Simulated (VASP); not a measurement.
# C in VASP: a series of runs

C is run at these levels: PBE, PBE+D3(BJ); tasks: single point.

Everything below comes from runs of VASP 6.6.1. Logs are shortened: lines on timing, memory, paths and dates and some standing lists are left out, and cuts for length are marked.

## (1) The cell of the first run

The cell holds a slab with vacuum, 4 atoms: a = 2.465 Å, b = 2.465 Å, c = 19.394 Å, α = 90.00°, β = 90.00°, γ = 120.00°.

## (2) Single point, PBE

File INCAR:

```
  PREC = Accurate
  ENCUT = 520
  EDIFF = 1E-6
  ISMEAR = 0
  SIGMA = 0.05
  LREAL = False
  LASPH = True
  NELM = 120
  ALGO = Normal
  ISIF = 2
  LWAVE = False
  LCHARG = True
  LDIPOL = True
  IDIPOL = 3
  DIPOL = 0.5 0.5 0.500
  GGA = PE
  LELF = True
  LVHAR = True
  LVACPOTAV = True
  NBANDS = 16
  GGA_COMPAT = False
  NELMDL = -8
```

File KPOINTS:

```
regular mesh
0
Gamma
  15 15 1
```

File POSCAR:

```
C
1.0
    2.4653738320      0.0000000000      0.0000000000
   -1.2326869160      2.1350763680      0.0000000000
    0.0000000000      0.0000000000     19.3938149880
C
4
Direct
    0.0000000000      0.0000000000      0.4125323755
    0.6666666667      0.3333333333      0.4125026461
    0.0000000000      0.0000000000      0.5874676245
    0.3333333333      0.6666666667      0.5874973539
```

Potentials or basis: VASP PAW PBE potentials, release 64 (C).

Command:

```
cat potpaw_PBE.64/C/POTCAR > POTCAR
mpirun -np 1 vasp_std > vasp.out
```

OUTCAR:

```text
PREC = Accurate
   ENCUT = 520
   EDIFF = 1E-6
   ISMEAR = 0
   LREAL = False
   LASPH = True
   NELM = 120
   ISIF = 2
   GGA = PE
   NELMDL = -8

 ion  position               nearest neighbor table
   1  0.000  0.000  0.413-   2 1.42   2 1.42   2 1.42
   2  0.667  0.333  0.413-   1 1.42   1 1.42   1 1.42
   3  0.000  0.000  0.587-   4 1.42   4 1.42   4 1.42
   4  0.333  0.667  0.587-   3 1.42   3 1.42   3 1.42

  LATTYP: Found a hexagonal cell.
 ALAT       =     2.4653738320
 C/A-ratio  =     7.8664804243

  Lattice vectors:

 A1 = (   2.4653738320,   0.0000000000,   0.0000000000)
 A2 = (  -1.2326869160,   2.1350763680,   0.0000000000)
 A3 = (   0.0000000000,   0.0000000000,  19.3938149880)

Analysis of symmetry for initial positions (statically):
=====================================================================
 Subroutine PRICEL returns:
 Original cell was already a primitive cell.

 Routine SETGRP: Setting up the symmetry group for a
 hexagonal supercell.

 Subroutine GETGRP returns: Found 12 space group operations
 (whereof 12 operations were pure point group operations)
 out of a pool of 24 trial point group operations.

The static configuration has the point symmetry D_3d.

Analysis of symmetry for dynamics (positions and initial velocities):
=====================================================================
 Subroutine PRICEL returns:
 Original cell was already a primitive cell.

 Routine SETGRP: Setting up the symmetry group for a
 hexagonal supercell.

 Subroutine GETGRP returns: Found 12 space group operations
 (whereof 12 operations were pure point group operations)
 out of a pool of 24 trial point group operations.

The dynamic configuration has the point symmetry D_3d.

 Subroutine INISYM returns: Found 12 space group operations
 (whereof 12 operations are pure point group operations),
 and found     1 'primitive' translations

----------------------------------------------------------------------------------------

                                     Primitive cell

  volume of cell :     102.0844

  direct lattice vectors                    reciprocal lattice vectors
     2.465373832  0.000000000  0.000000000     0.405617999  0.234183661  0.000000000
    -1.232686916  2.135076368  0.000000000     0.000000000  0.468367322  0.000000000
     0.000000000  0.000000000 19.393814988     0.000000000  0.000000000  0.051562831

  length of vectors
[... 93 lines left out ...]
   ISYM   =      2    0-nonsym 1-usesym 2-fastsym
   POTIM  = 0.5000    time-step for ionic-motion
   TEBEG  =    0.0;   TEEND  =   0.0 temperature during run
   PSTRESS=    0.0 pullay stress
   NELECT =      16.0000    total number of electrons
   NUPDOWN=      -1.0000    fix difference up-down
   EMIN   =  10.00;   EMAX   =-10.00  energy-range for DOS
   EFERMI =   0.00;   METHOD = LEGACY
   ISMEAR =     0;   SIGMA  =   0.05  broadening in eV -4-tet -1-fermi 0-gaus
   EFERMI_NEDOS =   21; number of points for ismear=-14 and -15
   IALGO  =     38    algorithm
   IMIX   =      4    mixing-type and parameters
     AMIX     =   0.40;   BMIX     =  1.00
     AMIX_MAG =   1.60;   BMIX_MAG =  1.00
  volume/ion in A,a.u.               =      25.52       172.22
  Fermi-wavevector in a.u.,A,eV,Ry     =   0.882663  1.667992 10.600221  0.779094
  Thomas-Fermi vector in A             =   2.003325
   LORBIT       =      0    0 simple, 1 ext, 2 COOP (PROOUT), +10 PAW based schemes
   GGA     = PE    functional components
   LHFCALC =     F    Hartree Fock is set to
   AEXX    =    0.0000 exact exchange contribution
   IVDW    =     0    specifies the selected vdW correction
   LEPSILON=     F    determine dielectric tensor
   LRPA    =     F    only Hartree local field effects (RPA)
 non-spin polarized calculation
 Gauss-broadening in eV      SIGMA  =   0.05
  energy-cutoff  :      520.00
  volume of cell :      102.08
 maximum number of plane-waves:      2796
   NGX =  9   NGY =  9   NGZ = 73

 dipolmoment           0.000000      0.000000     -0.000000 electrons x Angstroem

 number of electron      15.9999995 magnetization

 dipolmoment           0.000000      0.000000      0.000000 electrons x Angstroem

 Free energy of the ion-electron system (eV)
  ---------------------------------------------------
  ext. energy  EPLUGINS =         0.00000000
  ---------------------------------------------------
  free energy    TOTEN  =       -36.87611980 eV

  energy without entropy =      -36.87561830  energy(sigma->0) =      -36.87586905

 E-fermi :  -1.1723     XC(G=0):  -4.0146

 val. band max:       -1.1722961478   @ k =   0.3333   0.3333   0.0000
 cond. band min:      -1.1722961476   @ k =   0.3333   0.3333   0.0000
 fundamental gap:      0.0000000002
 Fermi energy:        -1.1722961477

 k-point     1 :       0.0000    0.0000    0.0000
  band No.  band energies     occupation
      1     -20.7551      2.00000
      2     -20.6173      2.00000
      3      -9.2318      2.00000
      4      -8.3121      2.00000
      5      -4.2036      2.00000
      6      -4.2036      2.00000
[... 433 lines left out ...]
      3     -13.8586      2.00000
      4     -13.8276      2.00000
      5     -10.0275      2.00000
      6      -9.9808      2.00000
[... 8 lines left out ...]
     15      10.7545      0.00000
     16      10.8907      0.00000

 [... further k-points ...]

------------------------ aborting loop because EDIFF is reached ----------------------------------------

  FORCE on cell =-STRESS in cart. coord.  units (eV):
  Direction    XX          YY          ZZ          XY          YZ          ZX
  --------------------------------------------------------------------------------------
  -------------------------------------------------------------------------------------
  Total        0.2484353      0.2484353      0.3091052      0.0000000     -0.0000000     -0.0000000
  in kB        3.8991011      3.8991011      4.8512922      0.0000000     -0.0000000     -0.0000000
  external PRESSURE =       4.2164981 kB  Pullay stress =       0.0000000 kB

 VOLUME and BASIS-vectors are now :
 -----------------------------------------------------------------------------
  energy-cutoff  :      520.00
  volume of cell :      102.08
      direct lattice vectors                 reciprocal lattice vectors
     2.465373832  0.000000000  0.000000000     0.405617999  0.234183661  0.000000000
    -1.232686916  2.135076368  0.000000000     0.000000000  0.468367322  0.000000000
     0.000000000  0.000000000 19.393814988     0.000000000  0.000000000  0.051562831

 POSITION                                       TOTAL-FORCE (eV/Angst)
 -----------------------------------------------------------------------------------
      0.00000      0.00000      8.00058        -0.000000     -0.000000     -0.048828
      1.23269      0.71169      8.00000        -0.000000     -0.000000     -0.048710
      0.00000      0.00000     11.39324         0.000000      0.000000      0.048828
     -0.00000      1.42338     11.39381        -0.000000      0.000000      0.048710
 -----------------------------------------------------------------------------------
    total drift:                               -0.000000      0.000000      0.000000

  FREE ENERGIE OF THE ION-ELECTRON SYSTEM (eV)
  ---------------------------------------------------
  free  energy   TOTEN  =       -36.8761198001 eV

  energy  without entropy=      -36.8756182982  energy(sigma->0) =      -36.87586905

 vacuum level on the upper side and lower side of the slab         3.103         3.103
```

OSZICAR:

```text
N       E                     dE             d eps       ncg     rms          rms(c)
DAV:   1     0.975302896749E+02    0.97530E+02   -0.64780E+03   864   0.797E+02
DAV:   2    -0.295748994436E+02   -0.12711E+03   -0.11318E+03  1272   0.188E+02
DAV:   3    -0.391584881000E+02   -0.95836E+01   -0.94877E+01  1168   0.559E+01
DAV:   4    -0.393309713545E+02   -0.17248E+00   -0.17214E+00  1104   0.935E+00
[... 14 lines left out ...]
DAV:  19    -0.368760816762E+02   -0.51081E-04   -0.22074E-06   992   0.672E-03    0.269E-03
DAV:  20    -0.368761125449E+02   -0.30869E-04   -0.14136E-06  1016   0.496E-03    0.314E-03
DAV:  21    -0.368761160722E+02   -0.35273E-05   -0.51340E-08   824   0.140E-03    0.878E-04
DAV:  22    -0.368761196596E+02   -0.35874E-05   -0.67314E-08   712   0.125E-03    0.401E-04
DAV:  23    -0.368761198001E+02   -0.14044E-06   -0.49039E-09   840   0.439E-04
   1 F= -.36876120E+02 E0= -.36875869E+02  d E =-.501502E-03
```

Wall time 94 s (1 thread of Intel Xeon 8481C, shared host); peak memory 0.2 GiB.

Results:

- Free energy: -36.8761 eV
- Largest force: 0.049 eV/Å
- Band gap on the k mesh: zero (filled and empty bands touch)

Forces on the atoms (eV/Å):
```
C    0.000  0.000 -0.049
C    0.000  0.000 -0.049
C    0.000  0.000  0.049
C    0.000  0.000  0.049
```

## (3) Single point, PBE+D3(BJ)

This run uses another cell than the first one.

File INCAR:

```
SYSTEM = C
PREC = Accurate
ENCUT = 520
EDIFF = 1E-6
ISMEAR = 0
SIGMA = 0.05
LREAL = .FALSE.
LASPH = .TRUE.
NELM = 120
ALGO = Normal
ISIF = 2
LWAVE = .FALSE.
LCHARG = .TRUE.
LDIPOL = .TRUE.
IDIPOL = 3
DIPOL = 0.5 0.5 0.500
GGA = PE
IVDW = 12
LELF = .TRUE.
LVHAR = .TRUE.
LVACPOTAV = .TRUE.
NBANDS = 16
GGA_COMPAT = .FALSE.
NELMDL = -8
```

File KPOINTS:

```
regular mesh
0
G
  15 15 1
  0 0 0
```

File POSCAR:

```
C
1.0
    2.4672912620      0.0000000000      0.0000000000
   -1.2336456310      2.1367369110      0.0000000000
    0.0000000000      0.0000000000     27.8030730000
C
4
Direct
    0.0000000000      0.0000000000      0.4298362361
    0.6666666700      0.3333333400      0.4298362361
    0.0000000000      0.0000000000      0.5701637639
    0.3333333300      0.6666666600      0.5701637639
```

Potentials or basis: VASP PAW PBE potentials, release 64 (C).

Command:

```
cat potpaw_PBE.64/C/POTCAR > POTCAR
mpirun -np 1 vasp_std > vasp.out
```

It took 1.9 min on 1 thread of Intel Xeon 8481C, shared host; peak memory 0.26 GiB.

The run converged. Its results:

```
Free energy                     : -37.3313 eV
Largest force                   : 0.031 eV/Å
Band gap on the k mesh          : zero (filled and empty bands touch)
Dispersion energy per atom      : -0.108 eV
Work function of the upper face : 4.26 eV
Work function of the lower face : 4.26 eV
```

Forces in eV/Å, atoms in the order of the input:
```
C    0.000  0.000  0.031
C    0.000  0.000  0.025
C    0.000  0.000 -0.031
C    0.000  0.000 -0.025
```

Levels at points of the mesh, in eV from the Fermi level:
| k point | band 5 | band 6 | band 7 | band 8 | band 9 | band 10 | band 11 | band 12 |
| --- | --- | --- | --- | --- | --- | --- | --- | --- |
| (0.00, 0.00, 0.00) | -3.04 | -3.04 | -3.04 | -3.04 | 3.30 | 3.74 | 4.29 | 4.78 |

(Continued in part 2 of 2.)

The gap in the log of VASP goes by the Fermi energy; the results here count the filled bands.